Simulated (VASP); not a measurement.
A run of VASP 6.6.1:

INCAR

```
PREC = Accurate
ENCUT = 600
EDIFF = 1E-7
ISMEAR = 0
SIGMA = 0.2
LREAL = False
LASPH = True
NELM = 120
ALGO = Normal
ISIF = 3
LWAVE = False
LCHARG = False
GGA = PE
IBRION = 2
NSW = 36
EDIFFG = -0.08
GGA_COMPAT = False
NELMIN = 4
```

KPOINTS

```
regular mesh
0
Gamma
  7 7 7
```

Contents of POSCAR:

```
LuF
1.0
    0.0000000000      2.5577795100      2.5577795100
    2.5577795100      0.0000000000      2.5577795100
    2.5577795100      2.5577795100      0.0000000000
Lu F
1 1
Direct
    0.0000000000      0.0000000000      0.0000000000
    0.5000000000      0.5000000000      0.5000000000
```

Potentials or basis: VASP PAW PBE potentials, release 64 (Lu, F).

Command:

```sh
$ cat potpaw_PBE.64/Lu/POTCAR potpaw_PBE.64/F/POTCAR > POTCAR
$ mpirun -np 1 vasp_std > vasp.out
```

Hardware: 1 thread of Intel Xeon 8481C, on a shared host.

Problem. Estimate the wall time of this run.

Solution. Run time: 120 s on 1 thread of Intel Xeon 8481C (shared host), peak memory 0.19 GiB. Counts: scf iterations 24, k points 20, ion steps 2.
